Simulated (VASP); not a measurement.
The system is SrTl3.

```
CELL_PARAMETERS angstrom
4.94419 0.00000 0.00000
0.00000 4.94419 0.00000
0.00000 0.00000 4.94419
ATOMIC_POSITIONS crystal
Sr 0.00000 0.00000 0.00000
Tl 0.00000 0.50000 0.50000
Tl 0.50000 0.00000 0.50000
Tl 0.50000 0.50000 0.00000
```

```yaml
Program: VASP 6.6.1
Task: relaxation of cell and atoms
Functional: PBEsol
Potentials_or_basis: VASP PAW PBE potentials, release 64 (Sr_sv, Tl_d)
Cutoff: 500 eV
k_mesh: 4 × 4 × 4
Occupations: gaussian, width 0.1 eV
Spin: no spin polarisation
```

At the start: pressure -1.5 GPa; volume 30.22 Å³/atom.

Question: Where does the relaxation end?

Answer: Over 3 steps the energy falls by 6.5 meV/atom and the volume is 28.88 Å³/atom (-4.4 %); space group Pm-3m (No. 221, to 0.1 Å) before and after.

Step by step:
```tsv
step	energy change (eV)	largest force (eV/Å)	pressure (GPa)	volume (Å³)
1	0.0000	0.0000	-1.49	120.86
2	-0.0258	0.0000	-0.16	116.01
3	-0.0261	0.0000	0.00	115.53
```

Final structure:
```
CELL_PARAMETERS angstrom
4.87045 0.00000 0.00000
0.00000 4.87045 0.00000
0.00000 0.00000 4.87045
ATOMIC_POSITIONS crystal
Sr 0.00000 0.00000 0.00000
Tl 0.00000 0.50000 0.50000
Tl 0.50000 0.00000 0.50000
Tl 0.50000 0.50000 0.00000
```

Caveat: the PAW data sets were made with another functional, which shifts forces and pressure a little.

The PBEsol cell relaxation behind this (4 atoms in its input) needed 48 s (wall time) on one MPI rank of Intel Xeon (Emerald Rapids). Command: `mpirun -np 1 vasp_std > vasp.out`. The host was shared with other jobs.
